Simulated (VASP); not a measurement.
Wanted: the native input for a VASP 6.6.1 run.

| Property | Result |
| --- | --- |
| Task | single point |
| Functional | PBE |
| Potentials or basis | VASP PAW PBE potentials, release 64 (Al) |
| Cutoff | 500 eV |
| k mesh | 18 × 18 × 18 |
| Occupations | gaussian, width 0.1 eV |
| Spin | no spin polarisation |
| Dipole correction | no |
| Further INCAR settings | ALGO = Normal; EDIFF = 1e-06; NBANDS = 8 |

The structure of Al lies in POSCAR:

```
Al
1.0
    0.0000000000      2.0004497868      2.0004497868
    2.0004497868      0.0000000000      2.0004497868
    2.0004497868      2.0004497868      0.0000000000
Al
1
Direct
    0.0000000000      0.0000000000      0.0000000000
```

One way to write it, as run:

INCAR

```
SYSTEM = Al
PREC = Accurate
ENCUT = 500
EDIFF = 1E-6
ISMEAR = 0
SIGMA = 0.1
LREAL = .FALSE.
LASPH = .TRUE.
NELM = 120
ALGO = Normal
ISIF = 2
LWAVE = .FALSE.
LCHARG = .FALSE.
GGA = PE
NBANDS = 8
GGA_COMPAT = .FALSE.
```

KPOINTS

```
regular mesh
0
G
  18 18 18
  0 0 0
```

Potentials or basis: VASP PAW PBE potentials, release 64 (Al).

Command:

```bash
$ cat potpaw_PBE.64/Al/POTCAR > POTCAR
$ mpirun -np 1 vasp_std > vasp.out
```

Results of the run:

| Quantity | Value |
| --- | --- |
| Pressure | 2.4 GPa |
| Band gap on the k mesh | zero (an odd number of electrons rules out a gap without spin polarisation) |

Wall time 17 s on 1 thread of Intel(R) Xeon(R) Processor (Emerald Rapids), with other jobs on the host, peak memory 0.14 GiB.
